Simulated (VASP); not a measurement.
# Te (P3_221) in VASP: single point with PBE

Aim: the single point of Te with PBE.

Program: VASP 6.6.1. These are calculated values, not measurements. Logs are shortened: lines on timing, memory, paths and dates and some standing lists are left out, and cuts for length are marked.

**1. The cell of the first run**

It takes space group P3_221 (No. 154, trigonal). Conventional cell: a = 4.447 Å, b = 4.447 Å, c = 5.915 Å, α = 90.00°, β = 90.00°, γ = 120.00°. Within 3.8 Å of Te (site symmetry 2) lie 6 Te at 2.86 to 3.46 Å.

**2. Single point, PBE, non-collinear spin, zero start, spin-orbit coupling**

The input, INCAR:

```
SYSTEM = Te
ALGO     = Normal         ! electronic algorithm
EDIFF    = 1E-6           ! SCF threshold, eV
ENCUT    = 520            ! plane-wave cutoff, eV
GGA      = PE             ! functional
GGA_COMPAT= .FALSE.      
ISIF     = 2              ! what is computed and relaxed
ISMEAR   = 0              ! smearing method
LASPH    = .TRUE.         ! aspherical terms in the spheres
LCHARG   = .FALSE.        ! write CHGCAR
LORBIT   = 11             ! projections on sites
LORBMOM  = .TRUE.       
LREAL    = .FALSE.        ! projectors in reciprocal space
LSORBIT  = .TRUE.         ! spin-orbit coupling
LWAVE    = .FALSE.        ! write WAVECAR
MAGMOM   = 0 0 0 0 0 0 0 0 0 ! initial moments
NBANDS   = 31             ! bands
NELM     = 150            ! most SCF steps
PREC     = Accurate       ! precision mode
SIGMA    = 0.01           ! smearing width, eV
```

The input, KPOINTS:

```
k-points
0
G
  9 9 6
  0 0 0
```

The input, POSCAR:

```
Te
1.0
    4.4469268669      0.0000000000      0.0000000000
   -2.2234634334      3.8511516355      0.0000000000
    0.0000000000      0.0000000000      5.9149200000
Te
3
Direct
    0.2690000000      0.0000000000      0.1666666667
    0.0000000000      0.2690000000      0.8333333333
    0.7310000000      0.7310000000      0.5000000000
```

Potentials or basis: VASP PAW PBE potentials, release 64 (Te).

The run is started by

```sh
cat potpaw_PBE.64/Te/POTCAR > POTCAR
mpirun -np 1 vasp_ncl > vasp.out
```

OUTCAR:

```text
SYSTEM = Te
   EDIFF = 1E-6
   ENCUT = 520
   GGA = PE
   ISIF = 2
   ISMEAR = 0
   LASPH = .TRUE.
   LORBIT = 11
   LREAL = .FALSE.
   LSORBIT = .TRUE.
   NELM = 150
   PREC = Accurate

 ion  position               nearest neighbor table
   1  0.269  0.000  0.167-   3 2.86   2 2.86   3 3.46   3 3.46   2 3.46   2 3.46
   2  0.000  0.269  0.833-   3 2.86   1 2.86   3 3.46   3 3.46   1 3.46   1 3.46
   3  0.731  0.731  0.500-   2 2.86   1 2.86   2 3.46   1 3.46   1 3.46   2 3.46

  LATTYP: Found a hexagonal cell.
 ALAT       =     4.4469268669
 C/A-ratio  =     1.3301140714

  Lattice vectors:

 A1 = (   4.4469268669,   0.0000000000,   0.0000000000)
 A2 = (  -2.2234634334,   3.8511516355,   0.0000000000)
 A3 = (   0.0000000000,   0.0000000000,   5.9149200000)

Analysis of symmetry for initial positions (statically):
=====================================================================
 Subroutine PRICEL returns:
 Original cell was already a primitive cell.

 Routine SETGRP: Setting up the symmetry group for a
 hexagonal supercell.

 Subroutine GETGRP returns: Found  6 space group operations
 (whereof  2 operations were pure point group operations)
 out of a pool of 24 trial point group operations.

The static configuration has the point symmetry C_2 .
 The point group associated with its full space group is D_3 .

Analysis of symmetry for dynamics (positions and initial velocities):
=====================================================================
 Subroutine PRICEL returns:
 Original cell was already a primitive cell.

 Routine SETGRP: Setting up the symmetry group for a
 hexagonal supercell.

 Subroutine GETGRP returns: Found  6 space group operations
 (whereof  2 operations were pure point group operations)
 out of a pool of 24 trial point group operations.

The dynamic configuration has the point symmetry C_2 .
 The point group associated with its full space group is D_3 .

Analysis of structural, dynamic, and magnetic symmetry:
=====================================================================
 Subroutine PRICEL returns:
 Original cell was already a primitive cell.

 Routine SETGRP: Setting up the symmetry group for a
 hexagonal supercell.

 Subroutine GETGRP returns: Found  6 space group operations
 (whereof  2 operations were pure point group operations)
 out of a pool of 24 trial point group operations.

The overall configuration has the point symmetry C_2 .
 The point group associated with its full space group is D_3 .

 Subroutine INISYM returns: Found  6 space group operations
 (whereof  2 operations are pure point group operations),
 and found     1 'primitive' translations

----------------------------------------------------------------------------------------

                                     Primitive cell

  volume of cell :     101.2977

  direct lattice vectors                    reciprocal lattice vectors
     4.446926867  0.000000000  0.000000000     0.224874398  0.129831294  0.000000000
    -2.223463433  3.851151635  0.000000000     0.000000000  0.259662588  0.000000000
     0.000000000  0.000000000  5.914920000     0.000000000  0.000000000  0.169063994

  length of vectors
     4.446926867  4.446926867  5.914920000     0.259662588  0.259662588  0.169063994

  position of ions in fractional coordinates (direct lattice)
     0.269000000  0.000000000  0.166666667
     0.000000000  0.269000000  0.833333333
     0.731000000  0.731000000  0.500000000

  ion indices of the primitive-cell ions
   primitive index   ion index
                 1           1
                 2           2
                 3           3

----------------------------------------------------------------------------------------

 KPOINTS: k-points

Automatic generation of k-mesh.
 Grid dimensions read from file:
 generate k-points for:    9    9    6

[... 102 lines left out ...]

 number of electron      17.9999999 magnetization       0.0000000     -0.0000000      0.0000000

 number of electron      17.9999999 magnetization      -0.0000000      0.0000000     -0.0000000

 Free energy of the ion-electron system (eV)
  ---------------------------------------------------
  ext. energy  EPLUGINS =         0.00000000
  ---------------------------------------------------
  free energy    TOTEN  =        -9.75763900 eV

  energy without entropy =       -9.75761298  energy(sigma->0) =       -9.75762599

 E-fermi :   6.2264     XC(G=0):  -9.0883

 val. band max:        6.0962861541   @ k =  -0.3333  -0.3333   0.5000
 cond. band min:       6.2267849163   @ k =  -0.3333  -0.3333   0.5000
 fundamental gap:      0.1304987622
 Fermi energy:         6.2263700054

 k-point     1 :       0.0000    0.0000    0.0000
  band No.  band energies     occupation
      1      -7.6228      1.00000
      2      -7.6228      1.00000
      3      -4.2976      1.00000
      4      -4.2976      1.00000
      5      -4.2965      1.00000
      6      -4.2965      1.00000
[... 781 lines left out ...]
     29      11.9946      0.00000
     30      12.0180      0.00000

 [... further k-points ...]

 [bands above 30 left out]

------------------------ aborting loop because EDIFF is reached ----------------------------------------

  FORCE on cell =-STRESS in cart. coord.  units (eV):
  Direction    XX          YY          ZZ          XY          YZ          ZX
  --------------------------------------------------------------------------------------
  -------------------------------------------------------------------------------------
  Total        1.0834667      1.0834667      1.6113064      0.0000000      0.0000000     -0.0000000
  in kB       17.1366794     17.1366794     25.4852694      0.0000000      0.0000000     -0.0000000
  external PRESSURE =      19.9195427 kB  Pullay stress =       0.0000000 kB

 VOLUME and BASIS-vectors are now :
 -----------------------------------------------------------------------------
  energy-cutoff  :      520.00
  volume of cell :      101.30
      direct lattice vectors                 reciprocal lattice vectors
     4.446926867  0.000000000  0.000000000     0.224874398  0.129831294  0.000000000
    -2.223463433  3.851151635  0.000000000     0.000000000  0.259662588  0.000000000
     0.000000000  0.000000000  5.914920000     0.000000000  0.000000000  0.169063994

 POSITION                                       TOTAL-FORCE (eV/Angst)
 -----------------------------------------------------------------------------------
      1.19622      0.00000      0.98582         0.218358      0.000000      0.000000
     -0.59811      1.03596      4.92910        -0.109179      0.189104     -0.000000
      1.62535      2.81519      2.95746        -0.109179     -0.189104     -0.000000
 -----------------------------------------------------------------------------------
    total drift:                               -0.000000     -0.000000      0.000000

  FREE ENERGIE OF THE ION-ELECTRON SYSTEM (eV)
  ---------------------------------------------------
  free  energy   TOTEN  =        -9.7576390020 eV

  energy  without entropy=       -9.7576129777  energy(sigma->0) =       -9.75762599

 orbital moment (x)

 # of ion     p       d       tot
 ----------------------------------------
  1        -0.000   0.000  -0.000
  2         0.000  -0.000   0.000
  3         0.000  -0.000   0.000
 ----------------------------------------
           -0.000   0.000  -0.000

 orbital moment (y)

 # of ion     p       d       tot
 ----------------------------------------
  1        -0.000  -0.000  -0.000
  2        -0.000   0.000  -0.000
  3         0.000  -0.000   0.000
 ----------------------------------------
           -0.000   0.000  -0.000

 orbital moment (z)

 # of ion     p       d       tot
 ----------------------------------------
  1         0.000   0.000   0.000
  2        -0.000   0.000  -0.000
  3        -0.000   0.000  -0.000
 ----------------------------------------
           -0.000   0.000  -0.000

 Spin-Orbit-Coupling matrix elements

 Ion:    1  E_soc:     -0.2326895
 l=   1
     0.0000000    -0.0402584    -0.0392399
    -0.0402584     0.0000000    -0.0365286
    -0.0392399    -0.0365286     0.0000000
 l=   2
     0.0000000    -0.0000246     0.0000000    -0.0000208    -0.0000435
    -0.0000246     0.0000000    -0.0000407    -0.0000514    -0.0000225
     0.0000000    -0.0000407     0.0000000    -0.0001011     0.0000000
    -0.0000208    -0.0000514    -0.0001011     0.0000000    -0.0000133
    -0.0000435    -0.0000225     0.0000000    -0.0000133     0.0000000
 l=   3
     0.0000000     0.0000000     0.0000000     0.0000000     0.0000000     0.0000000     0.0000000
     0.0000000     0.0000000     0.0000000     0.0000000     0.0000000     0.0000000     0.0000000
     0.0000000     0.0000000     0.0000000     0.0000000     0.0000000     0.0000000     0.0000000
     0.0000000     0.0000000     0.0000000     0.0000000     0.0000000     0.0000000     0.0000000
[... 29 lines left out ...]
 l=   2
     0.0000000    -0.0000182     0.0000000    -0.0000200    -0.0000435
    -0.0000182     0.0000000    -0.0000860    -0.0000514    -0.0000192
     0.0000000    -0.0000860     0.0000000    -0.0000558     0.0000000
    -0.0000200    -0.0000514    -0.0000558     0.0000000    -0.0000238
    -0.0000435    -0.0000192     0.0000000    -0.0000238     0.0000000
 l=   3
     0.0000000     0.0000000     0.0000000     0.0000000     0.0000000     0.0000000     0.0000000
     0.0000000     0.0000000     0.0000000     0.0000000     0.0000000     0.0000000     0.0000000
     0.0000000     0.0000000     0.0000000     0.0000000     0.0000000     0.0000000     0.0000000
     0.0000000     0.0000000     0.0000000     0.0000000     0.0000000     0.0000000     0.0000000
     0.0000000     0.0000000     0.0000000     0.0000000     0.0000000     0.0000000     0.0000000
     0.0000000     0.0000000     0.0000000     0.0000000     0.0000000     0.0000000     0.0000000
     0.0000000     0.0000000     0.0000000     0.0000000     0.0000000     0.0000000     0.0000000

 total charge

# of ion       s       p       d       tot
------------------------------------------
    1        1.433   1.820   0.043   3.297
    2        1.433   1.820   0.043   3.297
    3        1.433   1.820   0.043   3.297
--------------------------------------------------
tot          4.300   5.461   0.130   9.891

 magnetization (x)

# of ion       s       p       d       tot
------------------------------------------
    1        0.000   0.000  -0.000   0.000
    2       -0.000  -0.000   0.000  -0.000
    3       -0.000  -0.000   0.000  -0.000
--------------------------------------------------
tot         -0.000  -0.000  -0.000  -0.000

 magnetization (y)

# of ion       s       p       d       tot
------------------------------------------
    1       -0.000  -0.000  -0.000  -0.000
    2        0.000   0.000  -0.000   0.000
    3       -0.000  -0.000   0.000  -0.000
--------------------------------------------------
tot         -0.000  -0.000  -0.000  -0.000

 magnetization (z)

# of ion       s       p       d       tot
------------------------------------------
    1        0.000   0.000   0.000   0.000
    2        0.000   0.000   0.000   0.000
    3        0.000   0.000   0.000   0.000
--------------------------------------------------
tot          0.000   0.000   0.000   0.000
```

Run time: 5.4 min. Hardware: 1 thread of Intel Xeon Platinum 8488C (Sapphire Rapids), shared host; peak memory 0.7 GiB.

Results:

```
Free energy                                           : -9.7576 eV
Pressure                                              : 2.0 GPa
Largest force                                         : 0.218 eV/Å
Net moment                                            : 0.00 μB per cell
Valence electrons inside the program's atomic spheres : Te 3.30
```

Forces on the atoms (eV/Å):
```
Te   0.218  0.000  0.000
Te  -0.109  0.189  0.000
Te  -0.109 -0.189  0.000
```

Moments on the atoms (μB; x, y, z):
```
Te  0.00 0.00 0.00
Te  0.00 0.00 0.00
Te  0.00 0.00 0.00
```
